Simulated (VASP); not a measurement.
# B18N18O (a cell with a defect) in VASP: notebook

B18N18O (a cell with a defect) is run at these levels: PBE; tasks: single point.

Everything below comes from runs of VASP 6.6.1. Logs are shortened: lines on timing, memory, paths and dates and some standing lists are left out, and cuts for length are marked.

## 1. The cell of the first run

The cell holds a defect, 37 atoms: a = 7.465 Å, b = 7.465 Å, c = 6.495 Å, α = 90.00°, β = 90.00°, γ = 120.00°.

## 2. Single point, PBE

Input file INCAR:

```
SYSTEM = B18N18O
PREC     = Accurate       ! precision mode
ENCUT    = 520            ! plane-wave cutoff, eV
EDIFF    = 1E-6           ! SCF threshold, eV
ISMEAR   = -1             ! smearing method
SIGMA    = 0.01           ! smearing width, eV
LREAL    = Auto         
LASPH    = .True.         ! aspherical terms in the spheres
NELM     = 120            ! most SCF steps
ALGO     = Normal         ! electronic algorithm
ISIF     = 2              ! what is computed and relaxed
LWAVE    = .False.        ! write WAVECAR
LCHARG   = .False.        ! write CHGCAR
GGA      = PE             ! functional
NBANDS   = 99             ! bands
GGA_COMPAT= .False.
```

Input file KPOINTS:

```
regular mesh
0
Gamma
  1 1 1
  0 0 0
```

Input file POSCAR:

```
B18N18O
1.0
    7.4650312800      0.0000000000      0.0000000000
   -3.7325156400      6.4649067300      0.0000000000
    0.0000000000      0.0000000000      6.4954828800
B N O
18 18 1
Direct
    0.1044238367      0.2172583548      0.2344338409
    0.2175543710      0.0992650052      0.7739135170
    0.1045741101      0.5505284374      0.2366236704
    0.2176618093      0.4333024616      0.7596666932
    0.1044691723      0.8836712173      0.2329746730
    0.2176012210      0.7653425187      0.7589512729
    0.4380179309      0.2172450522      0.2439075015
    0.5479769644      0.0970072773      0.7518101564
    0.4380076160      0.5506585243      0.2264566049
    0.5479492502      0.4319797820      0.7517405696
    0.4380399211      0.8837813504      0.2274740812
    0.5457073733      0.7633641452      0.7104512606
    0.7713531067      0.2170831009      0.2339282588
    0.8885698277      0.1080626572      0.7760374545
    0.7713415322      0.5506987415      0.2317375056
    0.8831591761      0.4321069300      0.7581825849
    0.7708786626      0.8836146040      0.2221434536
    0.8884907340      0.7615713893      0.7753186473
    0.1070594633      0.2115611342      0.7812849474
    0.2152748646      0.1058210162      0.2440186556
    0.1043228918      0.5426717115      0.7563563927
    0.2158375475      0.4395073461      0.2366747828
    0.1070255930      0.8765376264      0.7800640989
    0.2158221027      0.7727302510      0.2363326989
    0.4380550303      0.2095529072      0.7584164397
    0.5491735899      0.1058508697      0.2395937344
    0.4357973915      0.5397780890      0.7416878913
    0.5491849108      0.4396583151      0.2377219721
    0.4358208830      0.8771118033      0.7413561222
    0.5484575824      0.7724348097      0.2067583003
    0.7714598684      0.2096529860      0.7585594622
    0.8828462639      0.1067376575      0.2207800446
    0.7714431570      0.5429199750      0.7575998722
    0.8821311572      0.4392926485      0.2399853912
    0.7791960827      0.8801726363      0.7692519698
    0.8829293379      0.7725050350      0.2167178370
    0.7009122512      0.8408090367      0.5466033959
```

Potentials or basis: VASP PAW PBE potentials, release 64 (B, N, O).

Command:

```
$ cat potpaw_PBE.64/B/POTCAR potpaw_PBE.64/N/POTCAR potpaw_PBE.64/O/POTCAR > POTCAR
$ mpirun -np 1 vasp_gam > vasp.out
```

OUTCAR:

```text
SYSTEM = B18N18O
   PREC = Accurate
   ENCUT = 520
   EDIFF = 1E-6
   ISMEAR = -1
   LREAL = Auto
   LASPH = .True.
   NELM = 120
   ISIF = 2
   GGA = PE

 ion  position               nearest neighbor table
   1  0.104  0.217  0.234-  32 1.44  22 1.44  20 1.44
   2  0.218  0.099  0.774-  25 1.43  23 1.44  19 1.44
   3  0.105  0.551  0.237-  24 1.44  22 1.44  34 1.44
   4  0.218  0.433  0.760-  27 1.42  21 1.44  19 1.44
   5  0.104  0.884  0.233-  36 1.44  24 1.44  20 1.44
   6  0.218  0.765  0.759-  29 1.42  21 1.44  23 1.44
   7  0.438  0.217  0.244-  28 1.44  26 1.44  20 1.44
   8  0.548  0.097  0.752-  29 1.42  25 1.44  31 1.45
   9  0.438  0.551  0.226-  22 1.44  28 1.44  30 1.44
  10  0.548  0.432  0.752-  27 1.42  25 1.44  33 1.45
  11  0.438  0.884  0.227-  24 1.44  26 1.44  30 1.44
  12  0.546  0.763  0.710-  27 1.46  29 1.46  37 1.46  35 1.56
  13  0.771  0.217  0.234-  32 1.44  26 1.44  34 1.44
  14  0.889  0.108  0.776-  19 1.41  31 1.42  35 1.47
  15  0.771  0.551  0.232-  28 1.44  36 1.44  34 1.44
  16  0.883  0.432  0.758-  21 1.43  31 1.44  33 1.44
  17  0.771  0.884  0.222-  30 1.44  32 1.44  36 1.44
  18  0.888  0.762  0.775-  23 1.41  33 1.42  35 1.47
[... 14 lines left out ...]
  33  0.771  0.543  0.758-  18 1.42  16 1.44  10 1.45
  34  0.882  0.439  0.240-  13 1.44  15 1.44   3 1.44
  35  0.779  0.880  0.769-  18 1.47  14 1.47  37 1.53  12 1.56
  36  0.883  0.773  0.217-   5 1.44  15 1.44  17 1.44
  37  0.701  0.841  0.547-  12 1.46  35 1.53

  LATTYP: Found a hexagonal cell.
 ALAT       =     7.4650312800
 C/A-ratio  =     0.8701213212

  Lattice vectors:

 A1 = (   7.4650312800,   0.0000000000,   0.0000000000)
 A2 = (  -3.7325156400,   6.4649067300,   0.0000000000)
 A3 = (   0.0000000000,   0.0000000000,   6.4954828800)

Analysis of symmetry for initial positions (statically):
=====================================================================
 Subroutine PRICEL returns:
 Original cell was already a primitive cell.

 Routine SETGRP: Setting up the symmetry group for a
 hexagonal supercell.

 Subroutine GETGRP returns: Found  1 space group operations
 (whereof  1 operations were pure point group operations)
 out of a pool of 24 trial point group operations.

The static configuration has the point symmetry C_1 .

Analysis of symmetry for dynamics (positions and initial velocities):
=====================================================================
 Subroutine PRICEL returns:
 Original cell was already a primitive cell.

 Routine SETGRP: Setting up the symmetry group for a
 hexagonal supercell.

 Subroutine GETGRP returns: Found  1 space group operations
 (whereof  1 operations were pure point group operations)
 out of a pool of 24 trial point group operations.

The dynamic configuration has the point symmetry C_1 .

 Subroutine INISYM returns: Found  1 space group operations
 (whereof  1 operations are pure point group operations),
 and found     1 'primitive' translations

----------------------------------------------------------------------------------------

                                     Primitive cell

  volume of cell :     313.4768

  direct lattice vectors                    reciprocal lattice vectors
     7.465031280  0.000000000  0.000000000     0.133957912  0.077340636  0.000000000
    -3.732515640  6.464906730  0.000000000     0.000000000  0.154681273  0.000000000
     0.000000000  0.000000000  6.495482880     0.000000000  0.000000000  0.153953142

  length of vectors
     7.465031280  7.465031281  6.495482880     0.154681273  0.154681273  0.153953142

  position of ions in fractional coordinates (direct lattice)
     0.104423837  0.217258355  0.234433841
     0.217554371  0.099265005  0.773913517
     0.104574110  0.550528437  0.236623670
     0.217661809  0.433302462  0.759666693
     0.104469172  0.883671217  0.232974673
     0.217601221  0.765342519  0.758951273
[... 29 lines left out ...]
     0.882929338  0.772505035  0.216717837
     0.700912251  0.840809037  0.546603396

  ion indices of the primitive-cell ions
   primitive index   ion index
                 1           1
                 2           2
                 3           3
                 4           4
                 5           5
                 6           6
[... 29 lines left out ...]
                36          36
                37          37

----------------------------------------------------------------------------------------

 KPOINTS: regular mesh

Automatic generation of k-mesh.
 Grid dimensions read from file:
 generate k-points for:    1    1    1

 Generating k-lattice:

  Cartesian coordinates                     Fractional coordinates (reciprocal lattice)
     0.133957912  0.077340636  0.000000000     1.000000000  0.000000000  0.000000000
     0.000000000  0.154681273  0.000000000     0.000000000  1.000000000  0.000000000
     0.000000000  0.000000000  0.153953142     0.000000000  0.000000000  1.000000000

  Length of vectors
     0.154681273  0.154681273  0.153953142

  Shift w.r.t. Gamma in fractional coordinates (k-lattice)
     0.000000000  0.000000000  0.000000000

 Subroutine IBZKPT returns following result:
 ===========================================

 Found      1 irreducible k-points:

 Following reciprocal coordinates:
            Coordinates               Weight
  0.000000  0.000000  0.000000      1.000000
   k-points           NKPTS =      1   k-points in BZ     NKDIM =      1   number of bands    NBANDS=     99
   number of dos      NEDOS =    301   number of ions     NIONS =     37
   total plane-waves  NPLWV = 150528
   dimension x,y,z NGX =    56 NGY =   56 NGZ =   48
   dimension x,y,z NGXF=   112 NGYF=  112 NGZF=   96
   ions per type =              18  18   1
   NGX,Y,Z   is equivalent  to a cutoff of  12.47, 12.47, 12.29 a.u.
   NGXF,Y,Z  is equivalent  to a cutoff of  24.94, 24.94, 24.57 a.u.
 SYSTEM =  B18N18O
   PREC   = accura    normal or accurate (medium, high low for compatibility)
   ISTART =      0    job   : 0-new  1-cont  2-samecut
   ICHARG =      2    charge: 1-file 2-atom 10-const
   ISPIN  =      1    spin polarized calculation?
   LNONCOLLINEAR =      F non collinear calculations
   LSORBIT =      F    spin-orbit coupling
   LASPH  =      T    aspherical Exc in radial PAW
   ENCUT  =  520.0 eV  38.22 Ry    6.18 a.u.  13.88 13.88 12.08*2*pi/ulx,y,z
   NELM   =    120;   NELMIN=  2; NELMDL= -5     # of ELM steps
   EDIFF  = 0.1E-05   stopping-criterion for ELM
   LREAL  =      T    real-space projection
   EDIFFG = 0.1E-04   stopping-criterion for IOM
   NSW    =      0    number of steps for IOM
   IBRION =     -1    ionic relax: 0-MD 1-quasi-New 2-CG
   NFREE  =      0    steps in history (QN), initial steepest desc. (CG)
   ISIF   =      2    stress and relaxation
   ISYM   =      2    0-nonsym 1-usesym 2-fastsym
   POTIM  = 0.5000    time-step for ionic-motion
   TEBEG  =    0.0;   TEEND  =   0.0 temperature during run
   PSTRESS=    0.0 pullay stress
   NELECT =     150.0000    total number of electrons
   NUPDOWN=      -1.0000    fix difference up-down
   EMIN   =  10.00;   EMAX   =-10.00  energy-range for DOS
   EFERMI =   0.00;   METHOD = LEGACY
   ISMEAR =    -1;   SIGMA  =   0.01  broadening in eV -4-tet -1-fermi 0-gaus
   EFERMI_NEDOS =   21; number of points for ismear=-14 and -15
   IALGO  =     38    algorithm
   IMIX   =      4    mixing-type and parameters
     AMIX     =   0.40;   BMIX     =  1.00
     AMIX_MAG =   1.60;   BMIX_MAG =  1.00
  volume/ion in A,a.u.               =       8.47        57.17
  Fermi-wavevector in a.u.,A,eV,Ry     =   1.280472  2.419742 22.308234  1.639609
  Thomas-Fermi vector in A             =   2.412898
   LORBIT       =      0    0 simple, 1 ext, 2 COOP (PROOUT), +10 PAW based schemes
   GGA     = PE    functional components
   LHFCALC =     F    Hartree Fock is set to
   AEXX    =    0.0000 exact exchange contribution
   IVDW    =     0    specifies the selected vdW correction
   LEPSILON=     F    determine dielectric tensor
   LRPA    =     F    only Hartree local field effects (RPA)
 non-spin polarized calculation
  energy-cutoff  :      520.00
  volume of cell :      313.48
 maximum number of plane-waves:      4207
 NGX is ok and might be reduce to    54

 number of electron     150.0000000 magnetization

 Free energy of the ion-electron system (eV)
  ---------------------------------------------------
  ext. energy  EPLUGINS =         0.00000000
  ---------------------------------------------------
  free energy    TOTEN  =      -316.62642152 eV

  energy without entropy =     -316.62642152  energy(sigma->0) =     -316.62642152

 E-fermi :   3.1995     XC(G=0): -10.3891

 val. band max:        2.9439709131   @ k =   0.0000   0.0000   0.0000
 cond. band min:       6.3650627750   @ k =   0.0000   0.0000   0.0000
 fundamental gap:      3.4210918619
 Fermi energy:         3.1994647726

 k-point     1 :       0.0000    0.0000    0.0000
  band No.  band energies     occupation
      1     -18.4687      2.00000
      2     -14.9924      2.00000
      3     -14.6956      2.00000
      4     -13.2855      2.00000
      5     -13.2728      2.00000
      6     -13.1623      2.00000
[... 79 lines left out ...]
     86       9.8475      0.00000
     87      10.2356      0.00000
 [bands above 87 left out]

------------------------ aborting loop because EDIFF is reached ----------------------------------------

  FORCE on cell =-STRESS in cart. coord.  units (eV):
  Direction    XX          YY          ZZ          XY          YZ          ZX
  --------------------------------------------------------------------------------------
  -------------------------------------------------------------------------------------
  Total       24.8121087     24.4259964     17.0035557     -0.2013075     -0.1373866      0.0260201
  in kB      126.8145019    124.8410845     86.9050460     -1.0288813     -0.7021821      0.1329884
  external PRESSURE =     112.8535442 kB  Pullay stress =       0.0000000 kB

 VOLUME and BASIS-vectors are now :
 -----------------------------------------------------------------------------
  energy-cutoff  :      520.00
  volume of cell :      313.48
      direct lattice vectors                 reciprocal lattice vectors
     7.465031280  0.000000000  0.000000000     0.133957912  0.077340636  0.000000000
    -3.732515640  6.464906730  0.000000000     0.000000000  0.154681273  0.000000000
     0.000000000  0.000000000  6.495482880     0.000000000  0.000000000  0.153953142

 POSITION                                       TOTAL-FORCE (eV/Angst)
 -----------------------------------------------------------------------------------
     -0.03139      1.40456      1.52276         0.007608     -0.005095     -0.004585
      1.25354      0.64174      5.02694         0.001070      0.003388      0.011641
     -1.27421      3.55912      1.53699         0.006329     -0.006092      0.011333
      0.00754      2.80126      4.93440        -0.003588      0.002906      0.002176
     -2.51845      5.71285      1.51328         0.005098     -0.007589      0.004957
     -1.23225      4.94787      4.92975        -0.002296      0.007131     -0.000918
[... 29 lines left out ...]
      3.70771      4.99417      1.40769         0.004155     -0.000461     -0.006734
      2.09400      5.43575      3.55045        -0.071070     -0.024471     -0.232331
 -----------------------------------------------------------------------------------
    total drift:                               -0.006732      0.001586      0.004321

  FREE ENERGIE OF THE ION-ELECTRON SYSTEM (eV)
  ---------------------------------------------------
  free  energy   TOTEN  =      -316.6264215241 eV

  energy  without entropy=     -316.6264215241  energy(sigma->0) =     -316.62642152
```

Wall time 2.6 min (1 thread of Intel Xeon (Emerald Rapids), shared host); peak memory 0.36 GiB.

What came out:

| Quantity | Value |
| --- | --- |
| Free energy | -316.6264 eV |
| Pressure | 11.3 GPa |
| Largest force | 0.244 eV/Å |
| Band gap on the k mesh | 3.42 eV |

Forces on the atoms (eV/Å):
```
B    0.008 -0.005 -0.005
B    0.001  0.003  0.012
B    0.006 -0.006  0.011
B   -0.004  0.003  0.002
B    0.005 -0.008  0.005
B   -0.002  0.007 -0.001
B    0.005 -0.003  0.004
B    0.004  0.007 -0.003
B    0.008 -0.009 -0.007
B    0.006  0.006  0.002
B   -0.005  0.001 -0.009
B   -0.063 -0.030  0.040
B    0.007 -0.001  0.000
B   -0.003  0.007  0.011
B    0.006 -0.001  0.003
B   -0.009  0.005 -0.001
B    0.005  0.000 -0.017
B    0.003  0.008  0.037
N   -0.008  0.008  0.019
N    0.005 -0.006  0.007
N   -0.002  0.011 -0.001
N    0.008 -0.003  0.000
N   -0.006  0.011  0.015
N    0.007 -0.001  0.007
N   -0.007  0.007  0.006
N    0.009 -0.010 -0.002
N   -0.010  0.009 -0.002
N    0.004 -0.007 -0.002
N    0.005  0.003 -0.012
N    0.011 -0.001 -0.024
N   -0.004 -0.001 -0.007
N    0.006 -0.007 -0.010
N   -0.006  0.009  0.017
N    0.007 -0.003  0.009
N    0.070  0.021  0.134
N    0.004  0.000 -0.007
O   -0.071 -0.024 -0.232
```

Levels at points of the mesh, in eV from the valence-band top:
```csv
k point,band 71,band 72,band 73,band 74,band 75,band 76,band 77,band 78,band 79,band 80
"(0.00, 0.00, 0.00)",-1.05,-0.34,-0.28,-0.14,0.00,3.42,4.68,4.85,5.00,5.46
```

Caveat: the k points lie up to 0.97 Å⁻¹ apart.

## 3. Single point, PBE

Input file INCAR:

```
SYSTEM = B18N18O
PREC     = Accurate       ! precision mode
ENCUT    = 520            ! plane-wave cutoff, eV
EDIFF    = 1E-6           ! SCF threshold, eV
ISMEAR   = -1             ! smearing method
SIGMA    = 0.01           ! smearing width, eV
LREAL    = Auto         
LASPH    = .TRUE.         ! aspherical terms in the spheres
NELM     = 120            ! most SCF steps
ALGO     = Normal         ! electronic algorithm
ISIF     = 2              ! what is computed and relaxed
LWAVE    = .FALSE.        ! write WAVECAR
LCHARG   = .FALSE.        ! write CHGCAR
GGA      = PE             ! functional
NBANDS   = 99             ! bands
NELECT   = 152.0        
GGA_COMPAT= .FALSE.
```

Input file KPOINTS:

```
regular mesh
0
G
  1 1 1
  0 0 0
```

Input file POSCAR:

```
B18N18O
1.0
    7.4650312800      0.0000000000      0.0000000000
   -3.7325156400      6.4649067300      0.0000000000
    0.0000000000      0.0000000000      6.4954828800
B N O
18 18 1
Direct
    0.1302216344      0.2335040648      0.2544933195
    0.2148077680      0.1082419328      0.7480249105
    0.1302226058      0.5615357114      0.2544974763
    0.2145735782      0.4395931943      0.8085976204
    0.1279503792      0.8963795213      0.2400950058
    0.2148115009      0.7711770963      0.7480235249
    0.4632554884      0.2319105383      0.2321902817
    0.5433228916      0.1039458152      0.7185570474
    0.4726094035      0.5687081274      0.3133662328
    0.5378165971      0.4552387409      0.7248543468
    0.4632549278      0.8961504384      0.2321613386
    0.5378086043      0.7470910566      0.7246911564
    0.7953720755      0.2300931881      0.2273809395
    0.8771371788      0.1023512059      0.7586872433
    0.7934057840      0.5610401126      0.2329877590
    0.8771302746      0.4393851479      0.7587292725
    0.7934114509      0.8971818531      0.2329411112
    0.8815260443      0.7730707045      0.7599253345
    0.1008226318      0.2155763506      0.7782476058
    0.2391922737      0.1188198117      0.2436439337
    0.1008171463      0.5498718154      0.7783404396
    0.2377493076      0.4512798284      0.2839328552
    0.1057130706      0.8851645103      0.7542232180
    0.2391928966      0.7851861151      0.2436072928
    0.4337301092      0.2204092123      0.7136828910
    0.5729755836      0.1188905010      0.2164454939
    0.4284487945      0.5465302359      0.8501069285
    0.5745976338      0.4492686625      0.2368604503
    0.4337176032      0.8779016059      0.7135808200
    0.5746014002      0.7901334410      0.2368602964
    0.7668738609      0.2157398487      0.7412177184
    0.9074068667      0.1206552596      0.2334046641
    0.7694788464      0.5519075756      0.7555093425
    0.9074006850      0.4515647513      0.2334696324
    0.7694918924      0.8821892161      0.7554223590
    0.9054376682      0.7851242426      0.2386429198
    0.5278147296      0.5962636680      0.5354088471
```

Potentials or basis: VASP PAW PBE potentials, release 64 (B, N, O).

Command:

```
$ cat potpaw_PBE.64/B/POTCAR potpaw_PBE.64/N/POTCAR potpaw_PBE.64/O/POTCAR > POTCAR
$ mpirun -np 1 vasp_gam > vasp.out
```

It took 73 s on 1 thread of Intel Xeon (Emerald Rapids), shared host; peak memory 0.35 GiB.

It converged, with:

```yaml
Free_energy: -308.1291 eV
Largest_force: 0.040 eV/Å
```

Forces on the atoms (eV/Å):
```
B    0.008 -0.015  0.002
B   -0.008  0.004 -0.006
B   -0.008  0.013  0.002
B   -0.016 -0.006  0.005
B   -0.008 -0.004 -0.004
B   -0.002 -0.008 -0.006
B   -0.008 -0.004 -0.003
B    0.008  0.006 -0.003
B   -0.007 -0.007 -0.039
B    0.002 -0.011  0.004
B   -0.006 -0.006 -0.001
B   -0.012  0.016  0.004
B   -0.006 -0.005 -0.002
B   -0.010  0.006 -0.001
B   -0.006  0.011 -0.006
B   -0.001 -0.006  0.002
B    0.006 -0.011 -0.003
B    0.004  0.002  0.004
N    0.004  0.000  0.010
N    0.003  0.007  0.001
N    0.003  0.000  0.006
N    0.009  0.007  0.001
N   -0.002 -0.002  0.005
N    0.008 -0.001  0.003
N    0.002  0.009 -0.004
N    0.005  0.002 -0.006
N    0.011  0.002  0.025
N   -0.002 -0.001 -0.001
N    0.011 -0.004 -0.003
N   -0.002 -0.001 -0.002
N    0.002  0.001 -0.010
N    0.001  0.006  0.000
N    0.004 -0.004  0.000
N    0.007 -0.002  0.000
N   -0.001  0.003  0.003
N    0.002  0.001  0.001
O    0.003  0.004  0.020
```

Levels at points of the mesh, in eV from the Fermi level:
```tsv
k point	band 74	band 75	band 76	band 77	band 78	band 79
(0.00, 0.00, 0.00)	-1.31	-1.02	-0.26	3.34	3.56	4.06
```

Caveat: the k points lie up to 0.97 Å⁻¹ apart, too coarse for converged energies, forces and pressures; the cell carries a net charge on a neutralising background, which shifts energy and pressure; the cell is charged against a uniform background, so pressure and absolute levels hang on convention.

(Part 1 of 2 ends here.)
